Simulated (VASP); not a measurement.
# GeI (Cmcm) in VASP: further runs

The runs below take GeI through single point, with PBE.

Program: VASP 6.6.1. These are calculated values, not measurements. Logs are shortened: lines on timing, memory, paths and dates and some standing lists are left out, and cuts for length are marked.

## 1. The cell of the first run

Symmetry: Cmcm, No. 63, orthorhombic system. Conventional cell: a = 4.486 Å, b = 11.837 Å, c = 4.456 Å, α = 90.00°, β = 90.00°, γ = 90.00°. Within 4.2 Å of Ge (site symmetry m2m) lie 7 I at 3.23 to 3.60 Å and 6 Ge at 4.01 to 4.11 Å. Within 3.4 Å of I (site symmetry m2m) lie 2 I at 2.52 Å and 6 Ge at 3.23 to 3.36 Å.

## 2. Single point, PBE

INCAR reads:

```
PREC = Accurate ; ENCUT = 520
EDIFF = 1E-6 ; ISMEAR = 0
SIGMA = 0.1 ; LREAL = False
LASPH = True ; NELM = 80
ALGO = Normal ; ISIF = 2
LWAVE = False ; LCHARG = False
GGA = PE ; NBANDS = 29
```

KPOINTS reads:

```
regular mesh
0
Gamma
  4 4 4
```

POSCAR reads:

```
GeI
1.0
    2.2431373587     -5.9185482337      0.0000000000
    2.2431373587      5.9185482337      0.0000000000
    0.0000000000      0.0000000000      4.4559620505
Ge I
2 2
Direct
    0.8540000000      0.1460000000      0.7500000000
    0.1460000000      0.8540000000      0.2500000000
    0.5500000000      0.4500000000      0.7500000000
    0.4500000000      0.5500000000      0.2500000000
```

Potentials or basis: VASP PAW PBE potentials, release 64 (Ge_d, I).

Command:

```console
$ cat potpaw_PBE.64/Ge_d/POTCAR potpaw_PBE.64/I/POTCAR > POTCAR
$ mpirun -np 1 vasp_std > vasp.out
```

OUTCAR:

```text
PREC = Accurate
   ENCUT = 520
   EDIFF = 1E-6
   ISMEAR = 0
   LREAL = False
   LASPH = True
   NELM = 80
   ISIF = 2
   GGA = PE

 ion  position               nearest neighbor table
   1  0.854  0.146  0.750-   3 3.23   3 3.23
   2  0.146  0.854  0.250-   4 3.23   4 3.23
   3  0.550  0.450  0.750-   4 2.52   4 2.52   1 3.23   1 3.23
   4  0.450  0.550  0.250-   3 2.52   3 2.52   2 3.23   2 3.23

  LATTYP: Found a base centered orthorhombic cell.
 ALAT       =     4.4862747174
 B/A-ratio  =     2.6385135136
 C/A-ratio  =     0.9932432433

  Lattice vectors:

 A1 = (   2.2431373587,  -5.9185482337,   0.0000000000)
 A2 = (   2.2431373587,   5.9185482337,   0.0000000000)
 A3 = (   0.0000000000,   0.0000000000,   4.4559620505)

Analysis of symmetry for initial positions (statically):
=====================================================================
 Subroutine PRICEL returns:
 Original cell was already a primitive cell.

 Routine SETGRP: Setting up the symmetry group for a
 base centered orthorhombic supercell.

 Subroutine GETGRP returns: Found  8 space group operations
 (whereof  4 operations were pure point group operations)
 out of a pool of  8 trial point group operations.

The static configuration has the point symmetry C_2h.
 The point group associated with its full space group is D_2h.

Analysis of symmetry for dynamics (positions and initial velocities):
=====================================================================
 Subroutine PRICEL returns:
 Original cell was already a primitive cell.

 Routine SETGRP: Setting up the symmetry group for a
 base centered orthorhombic supercell.

 Subroutine GETGRP returns: Found  8 space group operations
 (whereof  4 operations were pure point group operations)
 out of a pool of  8 trial point group operations.

The dynamic configuration has the point symmetry C_2h.
 The point group associated with its full space group is D_2h.

 Subroutine INISYM returns: Found  8 space group operations
 (whereof  4 operations are pure point group operations),
 and found     1 'primitive' translations

----------------------------------------------------------------------------------------

                                     Primitive cell

  volume of cell :     118.3157

  direct lattice vectors                    reciprocal lattice vectors
     2.243137359 -5.918548234  0.000000000     0.222902088 -0.084480177  0.000000000
     2.243137359  5.918548234  0.000000000     0.222902088  0.084480177  0.000000000
     0.000000000  0.000000000  4.455962051     0.000000000  0.000000000  0.224418428

  length of vectors
     6.329366351  6.329366351  4.455962051     0.238374162  0.238374162  0.224418428

  position of ions in fractional coordinates (direct lattice)
     0.854000000  0.146000000  0.750000000
     0.146000000  0.854000000  0.250000000
     0.550000000  0.450000000  0.750000000
     0.450000000  0.550000000  0.250000000

  ion indices of the primitive-cell ions
   primitive index   ion index
                 1           1
                 2           2
                 3           3
                 4           4

----------------------------------------------------------------------------------------

 KPOINTS: regular mesh

Automatic generation of k-mesh.
 Grid dimensions read from file:
 generate k-points for:    4    4    4

 Generating k-lattice:

  Cartesian coordinates                     Fractional coordinates (reciprocal lattice)
     0.055725522 -0.021120044  0.000000000     0.250000000  0.000000000  0.000000000
     0.055725522  0.021120044  0.000000000     0.000000000  0.250000000  0.000000000
     0.000000000  0.000000000  0.056104607     0.000000000  0.000000000  0.250000000

  Length of vectors
     0.059593540  0.059593540  0.056104607

  Shift w.r.t. Gamma in fractional coordinates (k-lattice)
     0.000000000  0.000000000  0.000000000

 Subroutine IBZKPT returns following result:
 ===========================================

 Found     21 irreducible k-points:

 Following reciprocal coordinates:
            Coordinates               Weight
  0.000000  0.000000  0.000000      1.000000
  0.250000  0.000000  0.000000      4.000000
  0.500000  0.000000  0.000000      2.000000
  0.250000  0.250000  0.000000      2.000000
  0.500000  0.250000  0.000000      4.000000
 -0.250000  0.250000  0.000000      2.000000
[... 13 lines left out ...]
 -0.250000  0.250000  0.500000      2.000000
  0.500000  0.500000  0.500000      1.000000
   k-points           NKPTS =     21   k-points in BZ     NKDIM =     21   number of bands    NBANDS=     29
   number of dos      NEDOS =    301   number of ions     NIONS =      4
   total plane-waves  NPLWV =  82944
   dimension x,y,z NGX =    48 NGY =   48 NGZ =   36
   dimension x,y,z NGXF=    96 NGYF=   96 NGZF=   72
   ions per type =               2   2
   NGX,Y,Z   is equivalent  to a cutoff of  12.61, 12.61, 13.43 a.u.
   NGXF,Y,Z  is equivalent  to a cutoff of  25.22, 25.22, 26.86 a.u.
 SYSTEM =  unknown system
   PREC   = accura    normal or accurate (medium, high low for compatibility)
   ISTART =      0    job   : 0-new  1-cont  2-samecut
   ICHARG =      2    charge: 1-file 2-atom 10-const
   ISPIN  =      1    spin polarized calculation?
   LNONCOLLINEAR =      F non collinear calculations
   LSORBIT =      F    spin-orbit coupling
   LASPH  =      T    aspherical Exc in radial PAW
   ENCUT  =  520.0 eV  38.22 Ry    6.18 a.u.  11.77 11.77  8.29*2*pi/ulx,y,z
   NELM   =     80;   NELMIN=  2; NELMDL= -5     # of ELM steps
   EDIFF  = 0.1E-05   stopping-criterion for ELM
   LREAL  =      F    real-space projection
   EDIFFG = 0.1E-04   stopping-criterion for IOM
   NSW    =      0    number of steps for IOM
   IBRION =     -1    ionic relax: 0-MD 1-quasi-New 2-CG
   NFREE  =      0    steps in history (QN), initial steepest desc. (CG)
   ISIF   =      2    stress and relaxation
   ISYM   =      2    0-nonsym 1-usesym 2-fastsym
   POTIM  = 0.5000    time-step for ionic-motion
   TEBEG  =    0.0;   TEEND  =   0.0 temperature during run
   PSTRESS=    0.0 pullay stress
   NELECT =      42.0000    total number of electrons
   NUPDOWN=      -1.0000    fix difference up-down
   EMIN   =  10.00;   EMAX   =-10.00  energy-range for DOS
   EFERMI =   0.00;   METHOD = LEGACY
   ISMEAR =     0;   SIGMA  =   0.10  broadening in eV -4-tet -1-fermi 0-gaus
   EFERMI_NEDOS =   21; number of points for ismear=-14 and -15
   IALGO  =     38    algorithm
   IMIX   =      4    mixing-type and parameters
     AMIX     =   0.40;   BMIX     =  1.00
     AMIX_MAG =   1.60;   BMIX_MAG =  1.00
  volume/ion in A,a.u.               =      29.58       199.61
  Fermi-wavevector in a.u.,A,eV,Ry     =   1.159161  2.190497 18.281525  1.343654
  Thomas-Fermi vector in A             =   2.295756
   LORBIT       =      0    0 simple, 1 ext, 2 COOP (PROOUT), +10 PAW based schemes
   GGA     = PE    functional components
   LHFCALC =     F    Hartree Fock is set to
   AEXX    =    0.0000 exact exchange contribution
   IVDW    =     0    specifies the selected vdW correction
   LEPSILON=     F    determine dielectric tensor
   LRPA    =     F    only Hartree local field effects (RPA)
 non-spin polarized calculation
 Gauss-broadening in eV      SIGMA  =   0.10
  energy-cutoff  :      520.00
  volume of cell :      118.32
 maximum number of plane-waves:      3214
   NGX = 23   NGY = 23   NGZ = 17

 number of electron      41.9999998 magnetization

 Free energy of the ion-electron system (eV)
  ---------------------------------------------------
  ext. energy  EPLUGINS =         0.00000000
  ---------------------------------------------------
  free energy    TOTEN  =        -5.10864510 eV

  energy without entropy =       -5.09391270  energy(sigma->0) =       -5.10127890

 E-fermi :   5.8300     XC(G=0):  -9.4083

 val. band max:        5.8107392240   @ k =   0.5000   0.2500   0.2500
 cond. band min:       5.8815051159   @ k =   0.0000   0.0000   0.0000
 fundamental gap:      0.0707658919
 Fermi energy:         5.8299539234

 k-point     1 :       0.0000    0.0000    0.0000
  band No.  band energies     occupation
      1     -19.3599      2.00000
      2     -19.3581      2.00000
      3     -19.3560      2.00000
      4     -19.3543      2.00000
      5     -19.3538      2.00000
      6     -19.3491      2.00000
[... 21 lines left out ...]
     28      10.6072      0.00000
     29      11.0084      0.00000

 k-point     2 :       0.2500    0.0000    0.0000
  band No.  band energies     occupation
      1     -19.3594      2.00000
      2     -19.3580      2.00000
      3     -19.3561      2.00000
      4     -19.3552      2.00000
      5     -19.3528      2.00000
      6     -19.3494      2.00000
[... 21 lines left out ...]
     28      10.7618      0.00000
     29      11.5320      0.00000

 k-point     3 :       0.5000    0.0000    0.0000
  band No.  band energies     occupation
      1     -19.3588      2.00000
      2     -19.3582      2.00000
      3     -19.3561      2.00000
      4     -19.3559      2.00000
      5     -19.3519      2.00000
      6     -19.3500      2.00000
[... 21 lines left out ...]
     28      11.5870      0.00000
     29      12.3467      0.00000

 k-point     4 :       0.2500    0.2500    0.0000
  band No.  band energies     occupation
      1     -19.3588      2.00000
      2     -19.3582      2.00000
      3     -19.3563      2.00000
      4     -19.3557      2.00000
      5     -19.3519      2.00000
      6     -19.3499      2.00000
[... 501 lines left out ...]
     28      10.9685      0.00000
     29      12.3582      0.00000

 k-point    20 :      -0.2500    0.2500    0.5000
  band No.  band energies     occupation
      1     -19.3578      2.00000
      2     -19.3578      2.00000
      3     -19.3557      2.00000
      4     -19.3557      2.00000
      5     -19.3519      2.00000
      6     -19.3519      2.00000
[... 21 lines left out ...]
     28      10.0801      0.00000
     29      12.4714      0.00000

 k-point    21 :       0.5000    0.5000    0.5000
  band No.  band energies     occupation
      1     -19.3578      2.00000
      2     -19.3578      2.00000
      3     -19.3556      2.00000
      4     -19.3556      2.00000
      5     -19.3518      2.00000
      6     -19.3518      2.00000
[... 21 lines left out ...]
     28      10.2640      0.00000
     29      11.3842      0.00000

------------------------ aborting loop because EDIFF is reached ----------------------------------------

  FORCE on cell =-STRESS in cart. coord.  units (eV):
  Direction    XX          YY          ZZ          XY          YZ          ZX
  --------------------------------------------------------------------------------------
  -------------------------------------------------------------------------------------
  Total       -1.4230587      6.6746140     20.5480759      0.0000000      0.0000000      0.0000000
  in kB      -19.2704062     90.3845492    278.2525833      0.0000000      0.0000000      0.0000000
  external PRESSURE =     116.4555754 kB  Pullay stress =       0.0000000 kB

 VOLUME and BASIS-vectors are now :
 -----------------------------------------------------------------------------
  energy-cutoff  :      520.00
  volume of cell :      118.32
      direct lattice vectors                 reciprocal lattice vectors
     2.243137359 -5.918548234  0.000000000     0.222902088 -0.084480177  0.000000000
     2.243137359  5.918548234  0.000000000     0.222902088  0.084480177  0.000000000
     0.000000000  0.000000000  4.455962051     0.000000000  0.000000000  0.224418428

 POSITION                                       TOTAL-FORCE (eV/Angst)
 -----------------------------------------------------------------------------------
      2.24314     -4.19033      3.34197         0.000000      0.940874     -0.000000
      2.24314      4.19033      1.11399         0.000000     -0.940874     -0.000000
      2.24314     -0.59185      3.34197         0.000000     -6.298494      0.000000
      2.24314      0.59185      1.11399         0.000000      6.298494      0.000000
 -----------------------------------------------------------------------------------
    total drift:                                0.000000     -0.000000      0.000000

  FREE ENERGIE OF THE ION-ELECTRON SYSTEM (eV)
  ---------------------------------------------------
  free  energy   TOTEN  =        -5.1086450973 eV

  energy  without entropy=       -5.0939126980  energy(sigma->0) =       -5.10127890
```

Wall time 69 s (1 thread of Intel Xeon 8259CL, shared host); peak memory 0.3 GiB.

What came out:

```yaml
Free_energy: -5.1086 eV
Pressure: 11.6 GPa
Largest_force: 6.298 eV/Å
Band_gap_on_the_k_mesh: zero (bands 21 and 22 overlap by 1.03 eV)
```

Forces in eV/Å, atoms in the order of the input:
```
Ge   0.000  0.941  0.000
Ge   0.000 -0.941  0.000
I    0.000 -6.298  0.000
I    0.000  6.298  0.000
```

Levels at points of the mesh, in eV from the Fermi level:
```
           k point  band 18  band 19  band 20  band 21  band 22  band 23  band 24  band 25
(0.00, 0.00, 0.00)    -3.91    -2.21    -0.92    -0.90     0.05     0.29     2.72     2.81
(0.50, 0.00, 0.00)    -4.01    -2.74    -0.50    -0.47     0.05     0.75     0.85     1.41
(0.50, 0.50, 0.00)    -3.32    -1.94    -1.59    -0.17    -0.05     0.75     1.35     1.46
(0.00, 0.00, 0.50)    -4.47    -0.89    -0.89    -0.22    -0.22     0.37     0.37     1.93
(0.50, 0.00, 0.50)    -5.26    -0.78    -0.78    -0.27    -0.27     1.14     1.14     2.33
(0.50, 0.50, 0.50)    -4.54    -1.28    -1.28     0.32     0.32     0.85     0.85     1.54
```

Caveat: the k points lie up to 0.37 Å⁻¹ apart, too coarse for converged energies and pressures of a metal; spin-orbit coupling is left out, which moves the levels of the heavy elements; forces of over 1 eV/Å act on the atoms, so gaps and moduli don't describe the material at rest.

## 3. Single point, PBE

This run uses another cell than the first one, of 41.42 Å³/atom.

INCAR reads:

```
PREC     = Accurate       # precision mode
ENCUT    = 520            # plane-wave cutoff, eV
EDIFF    = 1E-6           # SCF threshold, eV
ISMEAR   = 0              # smearing method
SIGMA    = 0.1            # smearing width, eV
LREAL    = F              # projectors in reciprocal space
LASPH    = T              # aspherical terms in the spheres
NELM     = 80             # most SCF steps
ALGO     = Normal         # electronic algorithm
ISIF     = 2              # what is computed and relaxed
LWAVE    = F              # write WAVECAR
LCHARG   = T              # write CHGCAR
GGA      = PE             # functional
LELF     = T              # ELF
LVHAR    = T            
NBANDS   = 29             # bands
```

KPOINTS reads:

```
Automatic mesh
0
Gamma
  4 4 4
```

POSCAR reads:

```
GeI
1.0
    2.2442079799     -6.7804026880      0.0000000000
    2.2442079799      6.7804026880      0.0000000000
    0.0000000000      0.0000000000      5.4442038981
Ge I
2 2
Direct
    1.0008036466     -0.0008036466      0.7500000000
   -0.0008036466      1.0008036466      0.2500000000
    0.6283926326      0.3716073674      0.7500000000
    0.3716073674      0.6283926326      0.2500000000
```

Potentials or basis: VASP PAW PBE potentials, release 64 (Ge_d, I).

Command:

```console
$ cat potpaw_PBE.64/Ge_d/POTCAR potpaw_PBE.64/I/POTCAR > POTCAR
$ mpirun -np 1 vasp_std > vasp.out
```

It took 2.3 min on 1 thread of Intel Xeon 8259CL, shared host; peak memory 0.37 GiB.

The run converged. Its results:

| Item | Value |
| --- | --- |
| Free energy | -12.1048 eV |
| Pressure | -0.1 GPa |
| Largest force | 0.006 eV/Å |
| Band gap on the k mesh | zero (bands 21 and 22 overlap by 2.55 eV) |

Forces on the atoms (eV/Å):
```
Ge   0.000 -0.006  0.000
Ge   0.000  0.006  0.000
I    0.000  0.005  0.000
I    0.000 -0.005  0.000
```

Stress tensor (GPa, compression positive):
```
-0.07  0.00  0.00
 0.00  0.01  0.00
 0.00  0.00 -0.17
```

Levels at points of the mesh, in eV from the Fermi level:
```
           k point  band 17  band 18  band 19  band 20  band 21  band 22  band 23  band 24  band 25  band 26
(0.00, 0.00, 0.00)    -3.92    -3.60    -3.04    -2.82    -1.81    -0.81     0.71     0.99     2.25     3.86
(0.50, 0.00, 0.00)    -3.90    -3.65    -3.49    -3.37    -2.96     1.04     1.56     1.56     2.23     4.08
(0.50, 0.50, 0.00)    -3.83    -3.34    -2.98    -2.85    -1.61    -1.25     0.70     0.85     2.49     3.93
(0.00, 0.00, 0.50)    -3.95    -3.95    -2.80    -2.80    -0.04    -0.04     1.15     1.15     1.45     1.45
(0.50, 0.00, 0.50)    -4.08    -4.08    -3.20    -3.20     1.19     1.19     1.56     1.56     1.91     1.91
(0.50, 0.50, 0.50)    -3.60    -3.60    -3.03    -3.03     0.04     0.04     1.26     1.26     1.55     1.55
```

Caveat: the k points lie up to 0.37 Å⁻¹ apart, too coarse for converged energies and pressures of a metal; spin-orbit coupling is left out, which moves the levels of the heavy elements.

The gap in the log of VASP goes by the Fermi energy; the results here count the filled bands.